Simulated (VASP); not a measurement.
A run of VASP 6.6.1 is set up as follows.

Contents of INCAR:

```
SYSTEM = TlS
PREC = Accurate ; ENCUT = 600
EDIFF = 1E-7 ; ISMEAR = 1
SIGMA = 0.1 ; LREAL = .False.
LASPH = .True. ; NELM = 80
ALGO = Normal ; ISIF = 3
LWAVE = .False. ; LCHARG = .False.
IBRION = 2 ; NSW = 80
EDIFFG = -0.001
```

Contents of KPOINTS:

```
Automatic mesh
0
Gamma
  8 8 8
  0 0 0
```

Contents of POSCAR:

```
TlS
1.0
    3.5956350000      0.0000000000      0.0000000000
    0.0000000000      3.5956350000      0.0000000000
    0.0000000000      0.0000000000      3.5956350000
Tl S
1 1
Direct
    0.5000000000      0.5000000000      0.5000000000
    0.0000000000      0.0000000000      0.0000000000
```

Potentials or basis: VASP PAW LDA potentials, release 64 (Tl_d, S).

Command:

```bash
$ cat potpaw_LDA.64/Tl_d/POTCAR potpaw_LDA.64/S/POTCAR > POTCAR
$ mpirun -np 1 vasp_std > vasp.out
```

(1) What does it give for the band gap on the k mesh?

(2) Estimate the relaxed cell.

(3) Predict the space group after relaxing (to 0.1 Å).

Answers

(1) zero (an odd number of electrons rules out a gap without spin polarisation).

(2) a = 3.479 Å, b = 3.479 Å, c = 3.479 Å, α = 90.00°, β = 90.00°, γ = 90.00°.

(3) Pm-3m (No. 221).

Caveat: spin-orbit coupling is left out, which moves the levels of the heavy elements; an odd number of electrons without spin polarisation forces a metal; a magnetic or distorted state may lie lower.

The LDA cell relaxation behind this (2 atoms in its input) took 1.8 min of wall time on one MPI rank of Intel Xeon 8481C. The host was shared with other jobs.
